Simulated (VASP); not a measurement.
The system is Yb.

```
CELL_PARAMETERS angstrom
5.90111 0.00000 0.00000
-2.95056 5.11051 0.00000
0.00000 0.00000 3.51449
ATOMIC_POSITIONS crystal
Yb 0.00000 0.00000 0.00000
Yb 0.33333 0.66667 0.50000
Yb 0.66667 0.33333 0.50000
```

This isn't the form of Yb at room conditions, which is fcc.

Base run:

```yaml
Program: VASP 6.6.1
Functional: PBE
Potentials_or_basis: VASP PAW PBE potentials, release 64 (Yb)
Cutoff: 520 eV
k_mesh: 8 × 8 × 12
Occupations: fermi-dirac, width 0.1 eV
Spin: no spin polarisation
```

Its results: band gap on the k mesh zero (bands 36 and 37 overlap by 0.43 eV); pressure -0.6 GPa.

Question: The run is repeated on the same cell with these changes: cutoff from 520 eV to 690 eV; further incar settings from ALGO = Normal; EDIFF = 1e-06; NBANDS = 43 to ALGO = All; EDIFF = 1e-06; NBANDS = 43. What comes out?

Answer: Band gap on the k mesh zero (bands 36 and 37 overlap by 0.43 eV); pressure -0.2 GPa.

Caveats: spin-orbit coupling is left out, which moves the levels of the heavy elements.

Of two timed runs behind this (PBE single point; inputs of 3 atoms), the shorter took 19 min of wall time and the longer 45 min, on 1 to 4 MPI ranks of Intel Xeon Platinum 8259CL (Skylake/Cascade Lake) or Intel Xeon Platinum 8375C (Ice Lake). The hosts were shared with other jobs.
